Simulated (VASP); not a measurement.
# NaHF2 (R-3m) in VASP: further runs

NaHF2 is run at these levels: PBEsol+D3(BJ); tasks: single point.

All numbers are computed with VASP 6.6.1; they aren't measurements. Logs are shortened: lines on timing, memory, paths and dates and some standing lists are left out, and cuts for length are marked.

## (1) The cell of the first run

The structure is trigonal, space group R-3m (No. 166). Conventional cell: a = 3.348 Å, b = 3.348 Å, c = 13.707 Å, α = 90.00°, β = 90.00°, γ = 120.00°. Na (site symmetry -3m) has 6 F at 2.25 Å and 6 H at 2.99 Å within 3.0 Å. Within 1.5 Å of H (site symmetry -3m) lie 2 F at 1.14 Å. Within 1.5 Å of F (site symmetry 3m) lie 1 H at 1.14 Å.

## (2) Single point, PBEsol+D3(BJ)

The input, INCAR:

```
  PREC = Accurate
  ENCUT = 520
  EDIFF = 1E-7
  ISMEAR = 0
  SIGMA = 0.05
  LREAL = False
  LASPH = True
  NELM = 60
  ALGO = Normal
  ISIF = 2
  LWAVE = False
  LCHARG = True
  GGA = PS
  IVDW = 12
  LELF = True
  LVHAR = True
  NBANDS = 19
```

The input, KPOINTS:

```
Automatic mesh
0
Gamma
  9 9 9
```

The input, POSCAR:

```
NaHF2
1.0
    1.6739000000      0.9664266156      4.5691544269
   -1.6739000000      0.9664266156      4.5691544269
    0.0000000000     -1.9328532312      4.5691544269
Na H F
1 1 2
Direct
    0.0000000000      0.0000000000      0.0000000000
    0.5000000000      0.5000000000      0.5000000000
    0.4168825606      0.4168825606      0.4168825606
    0.5831174394      0.5831174394      0.5831174394
```

Potentials or basis: VASP PAW PBE potentials, release 64 (Na_pv, H, F).

Run with:

```console
$ cat potpaw_PBE.64/Na_pv/POTCAR potpaw_PBE.64/H/POTCAR potpaw_PBE.64/F/POTCAR > POTCAR
$ mpirun -np 1 vasp_std > vasp.out
```

OUTCAR:

```text
PREC = Accurate
   ENCUT = 520
   EDIFF = 1E-7
   ISMEAR = 0
   LREAL = False
   LASPH = True
   NELM = 60
   ISIF = 2
   GGA = PS
   IVDW = 12
 IVDW          = 12

 ion  position               nearest neighbor table
   1  0.000  0.000  0.000-   4 2.25   4 2.25   3 2.25   3 2.25   4 2.25   3 2.25
   2  0.500  0.500  0.500-   3 1.14   4 1.14
   3  0.417  0.417  0.417-   2 1.14   1 2.25   1 2.25   1 2.25
   4  0.583  0.583  0.583-   2 1.14   1 2.25   1 2.25   1 2.25

  LATTYP: Found a trigonal (rhomboedric) cell.
 ALAT       =     4.9611585129
 COS(alpha) =     0.7723210878

  Lattice vectors:

 A1 = (   1.6739000000,   0.9664266156,   4.5691544269)
 A2 = (  -1.6739000000,   0.9664266156,   4.5691544269)
 A3 = (   0.0000000000,  -1.9328532312,   4.5691544269)

Analysis of symmetry for initial positions (statically):
=====================================================================
 Subroutine PRICEL returns:
 Original cell was already a primitive cell.

 Routine SETGRP: Setting up the symmetry group for a
 trigonal (rhombohedral) supercell.

 Subroutine GETGRP returns: Found 12 space group operations
 (whereof 12 operations were pure point group operations)
 out of a pool of 12 trial point group operations.

The static configuration has the point symmetry D_3d.

Analysis of symmetry for dynamics (positions and initial velocities):
=====================================================================
 Subroutine PRICEL returns:
 Original cell was already a primitive cell.

 Routine SETGRP: Setting up the symmetry group for a
 trigonal (rhombohedral) supercell.

 Subroutine GETGRP returns: Found 12 space group operations
 (whereof 12 operations were pure point group operations)
 out of a pool of 12 trial point group operations.

The dynamic configuration has the point symmetry D_3d.

 Subroutine INISYM returns: Found 12 space group operations
 (whereof 12 operations are pure point group operations),
 and found     1 'primitive' translations

----------------------------------------------------------------------------------------

                                     Primitive cell

  volume of cell :      44.3492

  direct lattice vectors                    reciprocal lattice vectors
     1.673900000  0.966426616  4.569154427     0.298703626  0.172456619  0.072952959
    -1.673900000  0.966426616  4.569154427    -0.298703626  0.172456619  0.072952959
     0.000000000 -1.932853231  4.569154427     0.000000000 -0.344913238  0.072952959

  length of vectors
     4.961158513  4.961158513  4.961158513     0.352544006  0.352544006  0.352544006

  position of ions in fractional coordinates (direct lattice)
     0.000000000  0.000000000  0.000000000
     0.500000000  0.500000000  0.500000000
     0.416882561  0.416882561  0.416882561
     0.583117439  0.583117439  0.583117439

  ion indices of the primitive-cell ions
   primitive index   ion index
                 1           1
                 2           2
                 3           3
                 4           4

----------------------------------------------------------------------------------------

 KPOINTS: Automatic mesh

Automatic generation of k-mesh.
 Grid dimensions read from file:
 generate k-points for:    9    9    9

 Generating k-lattice:

  Cartesian coordinates                     Fractional coordinates (reciprocal lattice)
     0.033189292  0.019161847  0.008105884     0.111111111  0.000000000  0.000000000
    -0.033189292  0.019161847  0.008105884     0.000000000  0.111111111  0.000000000
     0.000000000 -0.038323693  0.008105884     0.000000000  0.000000000  0.111111111

  Length of vectors
     0.039171556  0.039171556  0.039171556

  Shift w.r.t. Gamma in fractional coordinates (k-lattice)
     0.000000000  0.000000000  0.000000000

 Subroutine IBZKPT returns following result:
 ===========================================

 Found     85 irreducible k-points:

 Following reciprocal coordinates:
            Coordinates               Weight
  0.000000  0.000000  0.000000      1.000000
  0.111111  0.000000  0.000000      6.000000
  0.222222  0.000000  0.000000      6.000000
  0.333333 -0.000000 -0.000000      6.000000
  0.444444  0.000000  0.000000      6.000000
  0.111111  0.111111  0.000000      6.000000
[... 16 lines left out ...]
 -0.333333  0.333333  0.000000      6.000000
  0.444444  0.444444  0.000000      6.000000
 [... further k-points ...]
   k-points           NKPTS =     85   k-points in BZ     NKDIM =     85   number of bands    NBANDS=     19
   number of dos      NEDOS =    301   number of ions     NIONS =      4
   total plane-waves  NPLWV =  64000
   dimension x,y,z NGX =    40 NGY =   40 NGZ =   40
   dimension x,y,z NGXF=    80 NGYF=   80 NGZF=   80
   ions per type =               1   1   2
   NGX,Y,Z   is equivalent  to a cutoff of  13.40, 13.40, 13.40 a.u.
   NGXF,Y,Z  is equivalent  to a cutoff of  26.81, 26.81, 26.81 a.u.
 SYSTEM =  unknown system
   PREC   = accura    normal or accurate (medium, high low for compatibility)
   ISTART =      0    job   : 0-new  1-cont  2-samecut
   ICHARG =      2    charge: 1-file 2-atom 10-const
   ISPIN  =      1    spin polarized calculation?
   LNONCOLLINEAR =      F non collinear calculations
   LSORBIT =      F    spin-orbit coupling
   LASPH  =      T    aspherical Exc in radial PAW
   ENCUT  =  520.0 eV  38.22 Ry    6.18 a.u.   9.22  9.22  9.22*2*pi/ulx,y,z
   NELM   =     60;   NELMIN=  2; NELMDL= -5     # of ELM steps
   EDIFF  = 0.1E-06   stopping-criterion for ELM
   LREAL  =      F    real-space projection
   EDIFFG = 0.1E-05   stopping-criterion for IOM
   NSW    =      0    number of steps for IOM
   IBRION =     -1    ionic relax: 0-MD 1-quasi-New 2-CG
   NFREE  =      0    steps in history (QN), initial steepest desc. (CG)
   ISIF   =      2    stress and relaxation
   ISYM   =      2    0-nonsym 1-usesym 2-fastsym
   POTIM  = 0.5000    time-step for ionic-motion
   TEBEG  =    0.0;   TEEND  =   0.0 temperature during run
   PSTRESS=    0.0 pullay stress
   NELECT =      22.0000    total number of electrons
   NUPDOWN=      -1.0000    fix difference up-down
   EMIN   =  10.00;   EMAX   =-10.00  energy-range for DOS
   EFERMI =   0.00;   METHOD = LEGACY
   ISMEAR =     0;   SIGMA  =   0.05  broadening in eV -4-tet -1-fermi 0-gaus
   EFERMI_NEDOS =   21; number of points for ismear=-14 and -15
   IALGO  =     38    algorithm
   IMIX   =      4    mixing-type and parameters
     AMIX     =   0.40;   BMIX     =  1.00
     AMIX_MAG =   1.60;   BMIX_MAG =  1.00
  volume/ion in A,a.u.               =      11.09        74.82
  Fermi-wavevector in a.u.,A,eV,Ry     =   1.295947  2.448985 22.850693  1.679479
  Thomas-Fermi vector in A             =   2.427434
   LORBIT       =      0    0 simple, 1 ext, 2 COOP (PROOUT), +10 PAW based schemes
   GGA     = PS    functional components
   LHFCALC =     F    Hartree Fock is set to
   AEXX    =    0.0000 exact exchange contribution
   IVDW    =    12    specifies the selected vdW correction
   LEPSILON=     F    determine dielectric tensor
   LRPA    =     F    only Hartree local field effects (RPA)
 non-spin polarized calculation
 Gauss-broadening in eV      SIGMA  =   0.05
  energy-cutoff  :      520.00
  volume of cell :       44.35
 maximum number of plane-waves:      1211
 NGX is ok and might be reduce to    40

 number of electron      22.0000001 magnetization

 Free energy of the ion-electron system (eV)
  ---------------------------------------------------
  ext. energy  EPLUGINS =         0.00000000
  ---------------------------------------------------
  free energy    TOTEN  =       -17.66893477 eV

  energy without entropy =      -17.66893477  energy(sigma->0) =      -17.66893477

 E-fermi :  -3.3705     XC(G=0):  -8.5579

 val. band max:       -3.6459736022   @ k =   0.4444   0.4444   0.4444
 cond. band min:       3.4852821014   @ k =   0.0000   0.0000   0.0000
 fundamental gap:      7.1312557036
 Fermi energy:        -3.3704781343

 k-point     1 :       0.0000    0.0000    0.0000
  band No.  band energies     occupation
      1     -24.1460      2.00000
      2     -23.0594      2.00000
      3     -21.6919      2.00000
      4     -21.6919      2.00000
      5     -21.4464      2.00000
      6      -8.7423      2.00000
[... 11 lines left out ...]
     18      18.5012      0.00000
     19      18.5012      0.00000

 k-point     2 :       0.1111    0.0000    0.0000
  band No.  band energies     occupation
      1     -24.1471      2.00000
      2     -23.0328      2.00000
      3     -21.6950      2.00000
      4     -21.6832      2.00000
      5     -21.4730      2.00000
      6      -8.6932      2.00000
[... 11 lines left out ...]
     18      17.4443      0.00000
     19      18.1929      0.00000

 k-point     3 :       0.2222    0.0000    0.0000
  band No.  band energies     occupation
      1     -24.1499      2.00000
      2     -22.9617      2.00000
      3     -21.7028      2.00000
      4     -21.6643      2.00000
      5     -21.5417      2.00000
      6      -8.5659      2.00000
[... 11 lines left out ...]
     18      16.3986      0.00000
     19      17.7077      0.00000

 k-point     4 :       0.3333   -0.0000   -0.0000
  band No.  band energies     occupation
      1     -24.1531      2.00000
      2     -22.8708      2.00000
      3     -21.7116      2.00000
      4     -21.6781      2.00000
      5     -21.5949      2.00000
      6      -8.4154      2.00000
[... 407 lines left out ...]
     18      16.8128      0.00000
     19      17.6037      0.00000

 k-point    23 :      -0.3333    0.3333    0.0000
  band No.  band energies     occupation
      1     -24.0513      2.00000
      2     -23.0041      2.00000
      3     -21.7347      2.00000
      4     -21.6610      2.00000
      5     -21.5407      2.00000
      6      -8.2158      2.00000
[... 11 lines left out ...]
     18      16.5516      0.00000
     19      17.5020      0.00000

 k-point    24 :       0.4444    0.4444    0.0000
  band No.  band energies     occupation
      1     -23.9741      2.00000
      2     -23.1607      2.00000
      3     -21.7391      2.00000
      4     -21.7177      2.00000
      5     -21.4085      2.00000
      6      -8.1956      2.00000
[... 11 lines left out ...]
     18      16.6683      0.00000
     19      17.3020      0.00000

 [... further k-points ...]

------------------------ aborting loop because EDIFF is reached ----------------------------------------

 Edisp (eV)   -0.30090

 E8    (eV) :    -0.1798

  FORCE on cell =-STRESS in cart. coord.  units (eV):
  Direction    XX          YY          ZZ          XY          YZ          ZX
  --------------------------------------------------------------------------------------
  -------------------------------------------------------------------------------------
  Total       0.43924     0.43924     0.39562     0.00000    -0.00000     0.00000
  in kB      15.86815    15.86815    14.29232     0.00000    -0.00000     0.00000
  external pressure =       15.34 kB  Pullay stress =        0.00 kB

 VOLUME and BASIS-vectors are now :
 -----------------------------------------------------------------------------
  energy-cutoff  :      520.00
  volume of cell :       44.35
      direct lattice vectors                 reciprocal lattice vectors
     1.673900000  0.966426616  4.569154427     0.298703626  0.172456619  0.072952959
    -1.673900000  0.966426616  4.569154427    -0.298703626  0.172456619  0.072952959
     0.000000000 -1.932853231  4.569154427     0.000000000 -0.344913238  0.072952959

 POSITION                                       TOTAL-FORCE (eV/Angst)
 -----------------------------------------------------------------------------------
      0.00000      0.00000      0.00000         0.000000      0.000000      0.000000
      0.00000      0.00000      6.85373        -0.000000     -0.000000      0.000000
      0.00000      0.00000      5.71440         0.000000      0.000000      0.056956
      0.00000      0.00000      7.99306         0.000000      0.000000     -0.056956
 -----------------------------------------------------------------------------------
    total drift:                               -0.000000     -0.000000     -0.000000

  FREE ENERGIE OF THE ION-ELECTRON SYSTEM (eV)
  ---------------------------------------------------
  free  energy   TOTEN  =       -17.9698368088 eV

  energy  without entropy=      -17.9698368088  energy(sigma->0) =      -17.96983681
```

Wall time 1.7 min (1 thread of Intel Xeon Platinum 8259CL at 2.50GHz (Skylake/Cascade Lake), shared host); peak memory 0.26 GiB.

What came out:

```yaml
Free_energy: -17.9698 eV
Pressure: 1.5 GPa
Largest_force: 0.057 eV/Å
Band_gap_on_the_k_mesh: 7.13 eV (least direct gap 7.34 eV)
Dispersion_energy_per_atom: -0.075 eV
```

Forces on the atoms (eV/Å):
```
Na   0.000  0.000  0.000
H    0.000  0.000  0.000
F    0.000  0.000  0.057
F    0.000  0.000 -0.057
```

Stress tensor (GPa, compression positive):
```
1.59 0.00 0.00
0.00 1.59 0.00
0.00 0.00 1.43
```

Levels at points of the mesh, in eV from the valence-band top:
```tsv
k point	band 9	band 10	band 11	band 12	band 13	band 14
(0.00, 0.00, 0.00)	-0.25	-0.25	-0.21	7.13	13.48	14.73
```

Caveat: the PAW data sets were made with another functional, which shifts forces and pressure a little. A k mesh can miss the band edges.

## (3) Single point, PBEsol+D3(BJ)

This run uses another cell than the first one, of 11.30 Å³/atom.

The input, INCAR:

```
PREC = Accurate
ENCUT = 520
EDIFF = 1E-6
ISMEAR = 0
SIGMA = 0.05
LREAL = F
LASPH = T
NELM = 80
ALGO = Normal
ISIF = 2
LWAVE = F
LCHARG = T
GGA = PS
IVDW = 12
LELF = T
LVHAR = T
NBANDS = 19
```

KPOINTS is that of step 2.

The input, POSCAR:

```
NaHF2
1.0
    1.7538500000      1.0125857696      4.2401666667
   -1.7538500000      1.0125857696      4.2401666667
    0.0000000000     -2.0251715392      4.2401666667
Na H F
1 1 2
Direct
    0.0000000000      0.0000000000      0.0000000000
    0.5000000000      0.5000000000      0.5000000000
    0.4168825606      0.4168825606      0.4168825606
    0.5831174394      0.5831174394      0.5831174394
```

Potentials or basis: VASP PAW PBE potentials, release 64 (Na_pv, H, F).

Run with:

```console
$ cat potpaw_PBE.64/Na_pv/POTCAR potpaw_PBE.64/H/POTCAR potpaw_PBE.64/F/POTCAR > POTCAR
$ mpirun -np 1 vasp_std > vasp.out
```

It took 67 s on 1 thread of Intel Xeon Platinum 8259CL at 2.50GHz (Skylake/Cascade Lake), shared host; peak memory 0.24 GiB.

Results (log left out):

```yaml
Free_energy: -17.7181 eV
Pressure: 7.9 GPa
Largest_force: 2.994 eV/Å
Band_gap_on_the_k_mesh: 6.93 eV (least direct gap 6.95 eV)
Dispersion_energy_per_atom: -0.074 eV
```

Forces in eV/Å, atoms in the order of the input:
```
Na   0.000  0.000  0.000
H    0.000  0.000  0.000
F    0.000  0.000 -2.994
F    0.000  0.000  2.994
```

Stress tensor (GPa, compression positive):
```
-0.64  0.00  0.00
 0.00 -0.64  0.00
 0.00  0.00 25.09
```

Levels at points of the mesh, in eV from the valence-band top:
```tsv
k point	band 8	band 9	band 10	band 11	band 12	band 13	band 14	band 15
(0.00, 0.00, 0.00)	-0.86	-0.42	-0.42	-0.01	6.93	13.83	15.35	18.57
```

Caveat: the stress differs along the axes, from -1 to 25 GPa; the PAW data sets were made with another functional, which shifts forces and pressure a little. As with any semilocal functional, this PBEsol gap is likely too small.

## (4) Single point, PBEsol+D3(BJ)

This run uses another cell than the first one, of 11.32 Å³/atom.

The input, INCAR:

```
ALGO = Normal
EDIFF = 1E-7
ENCUT = 520
GGA = PS
ISIF = 2
ISMEAR = 0
IVDW = 12
LASPH = T
LCHARG = F
LREAL = F
LWAVE = F
NBANDS = 19
NELM = 60
PREC = Accurate
SIGMA = 0.05
```

The input, KPOINTS:

```
k-points
0
Gamma
  9 9 9
```

The input, POSCAR:

```
NaHF2
1.0
    1.6339000000      0.9433326048      4.8981333333
   -1.6339000000      0.9433326048      4.8981333333
    0.0000000000     -1.8866652097      4.8981333333
Na H F
1 1 2
Direct
    0.0000000000      0.0000000000      0.0000000000
    0.5000000000      0.5000000000      0.5000000000
    0.4168825606      0.4168825606      0.4168825606
    0.5831174394      0.5831174394      0.5831174394
```

Run with:

```console
$ cat potpaw_PBE.64/Na_pv/POTCAR potpaw_PBE.64/H/POTCAR potpaw_PBE.64/F/POTCAR > POTCAR
$ mpirun -np 1 vasp_std > vasp.out
```

It took 1.7 min on 1 thread of Intel Xeon Platinum 8259CL at 2.50GHz (Skylake/Cascade Lake), shared host; peak memory 0.26 GiB.

It converged, with:

| Property | Result |
| --- | --- |
| Free energy | -17.8011 eV |
| Pressure | -3.8 GPa |
| Largest force | 1.632 eV/Å |
| Band gap on the k mesh | 6.81 eV (least direct gap 7.00 eV) |
| Dispersion energy per atom | -0.074 eV |

Forces in eV/Å, atoms in the order of the input:
```
Na   0.000  0.000  0.000
H    0.000  0.000  0.000
F    0.000  0.000  1.632
F    0.000  0.000 -1.632
```

Stress tensor (GPa, compression positive):
```
  2.08   0.00   0.00
  0.00   2.08   0.00
  0.00   0.00 -15.46
```

Levels at points of the mesh, in eV from the valence-band top:
| k point | band 7 | band 8 | band 9 | band 10 | band 11 | band 12 | band 13 | band 14 | band 15 | band 16 |
| --- | --- | --- | --- | --- | --- | --- | --- | --- | --- | --- |
| (0.00, 0.00, 0.00) | -0.47 | -0.31 | -0.31 | -0.19 | -0.19 | 6.81 | 12.99 | 13.71 | 15.52 | 20.38 |

Caveat: the stress differs along the axes, from -15 to 2 GPa; the PAW data sets were made with another functional, which shifts forces and pressure a little.

(Continued in part 2 of 2.)
